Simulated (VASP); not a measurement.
# Cr (Fmmm) in VASP: single point with PBE

Aim: the single point of Cr with PBE.

Program: VASP 6.6.1. These are calculated values, not measurements. Logs are shortened: lines on timing, memory, paths and dates and some standing lists are left out, and cuts for length are marked.

### 1 The cell of the first run

It takes space group Fmmm (No. 69, orthorhombic). Conventional cell: a = 2.770 Å, b = 3.984 Å, c = 8.735 Å, α = 90.00°, β = 90.00°, γ = 90.00°. Within 3.0 Å of Cr (site symmetry mm2) lie 11 Cr at 2.29 to 2.87 Å.

### 2 Single point, PBE

Input file INCAR:

```
ALGO = Fast
EDIFF = 1E-6
ENCUT = 520
GGA = PE
ISIF = 2
ISMEAR = 0
LASPH = T
LCHARG = F
LREAL = F
LWAVE = F
NBANDS = 32
NELM = 60
PREC = Accurate
SIGMA = 0.1
```

Input file KPOINTS:

```
k-points
0
Gamma
  16 16 10
```

Input file POSCAR:

```
Cr
1.0
    1.3849846718     -4.3674577251      0.0000000000
    1.3849846718      4.3674577251      0.0000000000
    0.0000000000      0.0000000000      3.9839397867
Cr
4
Direct
    0.6313337586      0.3686662414      0.5000000000
    0.8686662414      0.1313337586      1.0000000000
    0.3686662414      0.6313337586      0.5000000000
    0.1313337586      0.8686662414      0.0000000000
```

Potentials or basis: VASP PAW PBE potentials, release 64 (Cr_pv).

The run is started by

```
$ cat potpaw_PBE.64/Cr_pv/POTCAR > POTCAR
$ mpirun -np 1 vasp_std > vasp.out
```

OUTCAR:

```text
EDIFF = 1E-6
   ENCUT = 520
   GGA = PE
   ISIF = 2
   ISMEAR = 0
   LASPH = T
   LREAL = F
   NELM = 60
   PREC = Accurate

 ion  position               nearest neighbor table
   1  0.631  0.369  0.500-   3 2.29   4 2.43   4 2.43   4 2.43   4 2.43   3 2.49   3 2.49   2 2.87
                             2 2.87
   2  0.869  0.131  0.000-   4 2.29   3 2.43   3 2.43   3 2.43   3 2.43   4 2.49   4 2.49   1 2.87
                             1 2.87
   3  0.369  0.631  0.500-   1 2.29   2 2.43   2 2.43   2 2.43   2 2.43   1 2.49   1 2.49   4 2.87
                             4 2.87
   4  0.131  0.869  0.000-   2 2.29   1 2.43   1 2.43   1 2.43   1 2.43   2 2.49   2 2.49   3 2.87
                             3 2.87

  LATTYP: Found a base centered orthorhombic cell.
 ALAT       =     2.7699693436
 B/A-ratio  =     3.1534339795
 C/A-ratio  =     1.4382613280

  Lattice vectors:

 A1 = (   1.3849846718,  -4.3674577251,   0.0000000000)
 A2 = (   1.3849846718,   4.3674577251,   0.0000000000)
 A3 = (   0.0000000000,   0.0000000000,   3.9839397867)

Analysis of symmetry for initial positions (statically):
=====================================================================
 Subroutine PRICEL returns following result:

  LATTYP: Found a face centered orthorhombic cell.
 ALAT       =     2.7699693436
 B/A-ratio  =     1.4382613280
 C/A-ratio  =     3.1534339795

  Lattice vectors:

 A1 = (   0.0000000000,  -4.3674577251,   1.9919698933)
 A2 = (   1.3849846718,  -4.3674577251,  -0.0000000000)
 A3 = (   1.3849846718,   0.0000000000,   1.9919698933)

   2 primitive cells build up your supercell.

 Routine SETGRP: Setting up the symmetry group for a
 base centered orthorhombic supercell.

 Subroutine GETGRP returns: Found  8 space group operations
 (whereof  8 operations were pure point group operations)
 out of a pool of  8 trial point group operations.

The static configuration has the point symmetry D_2h.

Analysis of symmetry for dynamics (positions and initial velocities):
=====================================================================
 Subroutine PRICEL returns following result:

  LATTYP: Found a face centered orthorhombic cell.
 ALAT       =     2.7699693436
 B/A-ratio  =     1.4382613280
 C/A-ratio  =     3.1534339795

  Lattice vectors:

 A1 = (   0.0000000000,  -4.3674577251,   1.9919698933)
 A2 = (   1.3849846718,  -4.3674577251,  -0.0000000000)
 A3 = (   1.3849846718,   0.0000000000,   1.9919698933)

   2 primitive cells build up your supercell.

 Routine SETGRP: Setting up the symmetry group for a
 base centered orthorhombic supercell.

 Subroutine GETGRP returns: Found  8 space group operations
 (whereof  8 operations were pure point group operations)
 out of a pool of  8 trial point group operations.

The dynamic configuration has the point symmetry D_2h.

 Subroutine INISYM returns: Found  8 space group operations
 (whereof  8 operations are pure point group operations),
 and found     2 'primitive' translations

----------------------------------------------------------------------------------------

                                     Primitive cell

  volume of cell :      24.0983

  direct lattice vectors                    reciprocal lattice vectors
     0.000000000 -4.367457725  1.991969893    -0.361014826 -0.114483077  0.251007810
     1.384984672 -4.367457725 -0.000000000     0.361014826 -0.114483077 -0.251007810
     1.384984672  0.000000000  1.991969893     0.361014826  0.114483077  0.251007810

  length of vectors
     4.800274058  4.581797630  2.426134085     0.454359989  0.454359989  0.454359989

  position of ions in fractional coordinates (direct lattice)
     0.131333759  0.131333759  0.868666241
     0.868666241  0.868666241  0.131333759

  ion indices of the primitive-cell ions
   primitive index   ion index
                 1           1
                 2           3

----------------------------------------------------------------------------------------

 KPOINTS: k-points

Automatic generation of k-mesh.
 Grid dimensions read from file:
 generate k-points for:   16   16   10

 Generating k-lattice:

  Cartesian coordinates                     Fractional coordinates (reciprocal lattice)
     0.022563427 -0.007155192  0.000000000     0.062500000  0.000000000  0.000000000
     0.022563427  0.007155192  0.000000000     0.000000000  0.062500000  0.000000000
     0.000000000  0.000000000  0.025100781     0.000000000  0.000000000  0.100000000

  Length of vectors
     0.023670763  0.023670763  0.025100781

  Shift w.r.t. Gamma in fractional coordinates (k-lattice)
     0.000000000  0.000000000  0.000000000

 Subroutine IBZKPT returns following result:
 ===========================================

 Found    438 irreducible k-points:

 Following reciprocal coordinates:
            Coordinates               Weight
  0.000000  0.000000  0.000000      1.000000
  0.062500 -0.000000  0.000000      4.000000
  0.125000 -0.000000  0.000000      4.000000
  0.187500 -0.000000  0.000000      4.000000
  0.250000 -0.000000  0.000000      4.000000
  0.312500  0.000000  0.000000      4.000000
[... 16 lines left out ...]
 -0.125000  0.062500  0.000000      4.000000
 -0.062500  0.062500  0.000000      2.000000
 [... further k-points ...]
   k-points           NKPTS =    438   k-points in BZ     NKDIM =    438   number of bands    NBANDS=     32
   number of dos      NEDOS =    301   number of ions     NIONS =      4
   total plane-waves  NPLWV =  38880
   dimension x,y,z NGX =    36 NGY =   36 NGZ =   30
   dimension x,y,z NGXF=    72 NGYF=   72 NGZF=   60
   ions per type =               4
   NGX,Y,Z   is equivalent  to a cutoff of  13.06, 13.06, 12.52 a.u.
   NGXF,Y,Z  is equivalent  to a cutoff of  26.12, 26.12, 25.04 a.u.
 SYSTEM =  unknown system
   PREC   = accura    normal or accurate (medium, high low for compatibility)
   ISTART =      0    job   : 0-new  1-cont  2-samecut
   ICHARG =      2    charge: 1-file 2-atom 10-const
   ISPIN  =      1    spin polarized calculation?
   LNONCOLLINEAR =      F non collinear calculations
   LSORBIT =      F    spin-orbit coupling
   LASPH  =      T    aspherical Exc in radial PAW
   ENCUT  =  520.0 eV  38.22 Ry    6.18 a.u.   8.52  8.52  7.41*2*pi/ulx,y,z
   NELM   =     60;   NELMIN=  2; NELMDL= -5     # of ELM steps
   EDIFF  = 0.1E-05   stopping-criterion for ELM
   LREAL  =      F    real-space projection
   EDIFFG = 0.1E-04   stopping-criterion for IOM
   NSW    =      0    number of steps for IOM
   IBRION =     -1    ionic relax: 0-MD 1-quasi-New 2-CG
   NFREE  =      0    steps in history (QN), initial steepest desc. (CG)
   ISIF   =      2    stress and relaxation
   ISYM   =      2    0-nonsym 1-usesym 2-fastsym
   POTIM  = 0.5000    time-step for ionic-motion
   TEBEG  =    0.0;   TEEND  =   0.0 temperature during run
   PSTRESS=    0.0 pullay stress
   NELECT =      48.0000    total number of electrons
   NUPDOWN=      -1.0000    fix difference up-down
   EMIN   =  10.00;   EMAX   =-10.00  energy-range for DOS
   EFERMI =   0.00;   METHOD = LEGACY
   ISMEAR =     0;   SIGMA  =   0.10  broadening in eV -4-tet -1-fermi 0-gaus
   EFERMI_NEDOS =   21; number of points for ismear=-14 and -15
   IALGO  =     68    algorithm
   IMIX   =      4    mixing-type and parameters
     AMIX     =   0.40;   BMIX     =  1.00
     AMIX_MAG =   1.60;   BMIX_MAG =  1.00
  volume/ion in A,a.u.               =      12.05        81.31
  Fermi-wavevector in a.u.,A,eV,Ry     =   1.634870  3.089455 36.365629  2.672798
  Thomas-Fermi vector in A             =   2.726437
   LORBIT       =      0    0 simple, 1 ext, 2 COOP (PROOUT), +10 PAW based schemes
   GGA     = PE    functional components
   LHFCALC =     F    Hartree Fock is set to
   AEXX    =    0.0000 exact exchange contribution
   IVDW    =     0    specifies the selected vdW correction
   LEPSILON=     F    determine dielectric tensor
   LRPA    =     F    only Hartree local field effects (RPA)
 non-spin polarized calculation
 RMM-DIIS sequential band-by-band and
 Gauss-broadening in eV      SIGMA  =   0.10
  energy-cutoff  :      520.00
  volume of cell :       48.20
 maximum number of plane-waves:      1319
 NGX is ok and might be reduce to    36
   NGX = 17   NGY = 17   NGZ = 15

 number of electron      48.0000014 magnetization

 Free energy of the ion-electron system (eV)
  ---------------------------------------------------
  ext. energy  EPLUGINS =         0.00000000
  ---------------------------------------------------
  free energy    TOTEN  =       -36.16408002 eV

  energy without entropy =      -36.14524483  energy(sigma->0) =      -36.15466242

 E-fermi :  10.4174     XC(G=0): -13.3657

 val. band max:       10.4172315136   @ k =  -0.3125   0.3125   0.3000
 cond. band min:      10.4180438177   @ k =  -0.1875   0.0625   0.4000
 fundamental gap:      0.0008123041
 Fermi energy:        10.4174198724

 k-point     1 :       0.0000    0.0000    0.0000
  band No.  band energies     occupation
      1     -33.1169      2.00000
      2     -33.1125      2.00000
      3     -32.8981      2.00000
      4     -32.8574      2.00000
      5     -32.6507      2.00000
      6     -32.5792      2.00000
[... 24 lines left out ...]
     31      11.9420      0.00000
     32      12.4258      0.00000

 k-point     2 :       0.0625   -0.0000    0.0000
  band No.  band energies     occupation
      1     -33.1092      2.00000
      2     -33.1022      2.00000
      3     -32.8903      2.00000
      4     -32.8560      2.00000
      5     -32.6568      2.00000
      6     -32.5813      2.00000
[... 24 lines left out ...]
     31      12.2372      0.00000
     32      12.3962      0.00000

 k-point     3 :       0.1250   -0.0000    0.0000
  band No.  band energies     occupation
      1     -33.0868      2.00000
      2     -33.0714      2.00000
      3     -32.8669      2.00000
      4     -32.8525      2.00000
      5     -32.6739      2.00000
      6     -32.5859      2.00000
[... 24 lines left out ...]
     31      12.3129      0.00000
     32      13.0121      0.00000

 k-point     4 :       0.1875   -0.0000    0.0000
  band No.  band energies     occupation
      1     -33.0521      2.00000
      2     -33.0217      2.00000
      3     -32.8494      2.00000
      4     -32.8291      2.00000
      5     -32.6984      2.00000
      6     -32.5889      2.00000
[... 24 lines left out ...]
     31      12.1939      0.00000
     32      12.3292      0.00000

 k-point     5 :       0.2500   -0.0000    0.0000
  band No.  band energies     occupation
      1     -33.0088      2.00000
      2     -32.9551      2.00000
      3     -32.8486      2.00000
      4     -32.7784      2.00000
      5     -32.7253      2.00000
      6     -32.5864      2.00000
[... 584 lines left out ...]
     31      12.2550      0.00000
     32      12.3110      0.00000

 k-point    22 :      -0.1875    0.0625    0.0000
  band No.  band energies     occupation
      1     -33.0658      2.00000
      2     -33.0604      2.00000
      3     -32.8728      2.00000
      4     -32.8329      2.00000
      5     -32.6858      2.00000
      6     -32.5735      2.00000
[... 24 lines left out ...]
     31      12.3438      0.00000
     32      12.9389      0.00000

 k-point    23 :      -0.1250    0.0625    0.0000
  band No.  band energies     occupation
      1     -33.0983      2.00000
      2     -33.0908      2.00000
      3     -32.8943      2.00000
      4     -32.8419      2.00000
      5     -32.6656      2.00000
      6     -32.5724      2.00000
[... 24 lines left out ...]
     31      12.2971      0.00000
     32      12.4102      0.00000

 k-point    24 :      -0.0625    0.0625    0.0000
  band No.  band energies     occupation
      1     -33.1106      2.00000
      2     -33.1076      2.00000
      3     -32.9002      2.00000
      4     -32.8502      2.00000
      5     -32.6555      2.00000
      6     -32.5744      2.00000
[... 24 lines left out ...]
     31      12.3534      0.00000
     32      12.4317      0.00000

 [... further k-points ...]

------------------------ aborting loop because EDIFF is reached ----------------------------------------

  FORCE on cell =-STRESS in cart. coord.  units (eV):
  Direction    XX          YY          ZZ          XY          YZ          ZX
  --------------------------------------------------------------------------------------
  -------------------------------------------------------------------------------------
  Total       -0.0738242     -0.0392176     -0.1036277      0.0000000      0.0000000      0.0000000
  in kB       -2.4541035     -1.3036932     -3.4448481      0.0000000      0.0000000      0.0000000
  external PRESSURE =      -2.4008816 kB  Pullay stress =       0.0000000 kB

 VOLUME and BASIS-vectors are now :
 -----------------------------------------------------------------------------
  energy-cutoff  :      520.00
  volume of cell :       48.20
      direct lattice vectors                 reciprocal lattice vectors
     1.384984672 -4.367457725  0.000000000     0.361014826 -0.114483077  0.000000000
     1.384984672  4.367457725  0.000000000     0.361014826  0.114483077  0.000000000
     0.000000000  0.000000000  3.983939787     0.000000000  0.000000000  0.251007810

 POSITION                                       TOTAL-FORCE (eV/Angst)
 -----------------------------------------------------------------------------------
      1.38498     -1.14719      1.99197         0.000000     -0.015117      0.000000
      1.38498     -3.22027      0.00000         0.000000      0.015117     -0.000000
      1.38498      1.14719      1.99197         0.000000      0.015117     -0.000000
      1.38498      3.22027      0.00000         0.000000     -0.015117      0.000000
 -----------------------------------------------------------------------------------
    total drift:                               -0.000000     -0.000000      0.000000

  FREE ENERGIE OF THE ION-ELECTRON SYSTEM (eV)
  ---------------------------------------------------
  free  energy   TOTEN  =       -36.1640800181 eV

  energy  without entropy=      -36.1452448293  energy(sigma->0) =      -36.15466242
```

Run time: 7.3 min. Hardware: 1 thread of Intel Xeon 6975P-C (Granite Rapids), shared host; peak memory 0.56 GiB.

What came out:

```
Free energy            : -36.1641 eV
Pressure               : -0.2 GPa
Largest force          : 0.015 eV/Å
Band gap on the k mesh : zero (bands 24 and 25 overlap by 1.31 eV)
```

Forces on the atoms (eV/Å):
```
Cr   0.000 -0.015  0.000
Cr   0.000  0.015  0.000
Cr   0.000  0.015  0.000
Cr   0.000 -0.015  0.000
```

Levels at points of the mesh, in eV from the Fermi level:
```tsv
k point	band 22	band 23	band 24	band 25	band 26	band 27
(0.00, 0.00, 0.00)	-0.43	0.03	0.20	0.80	0.84	1.10
(0.50, 0.00, 0.00)	-1.74	-0.20	-0.20	-0.16	-0.16	0.87
(0.50, 0.50, 0.00)	-1.07	-0.49	-0.27	-0.15	0.95	1.02
(0.00, 0.00, 0.50)	-0.88	-0.20	-0.20	0.18	0.18	0.37
(0.50, 0.00, 0.50)	-0.39	0.13	0.13	0.72	0.72	1.73
(0.50, 0.50, 0.50)	-0.98	-0.49	-0.49	-0.08	-0.08	0.30
```

Caveat: the run has no spin polarisation. Spin polarisation is off, so any magnetic state and its effect on volume and gap are missing.
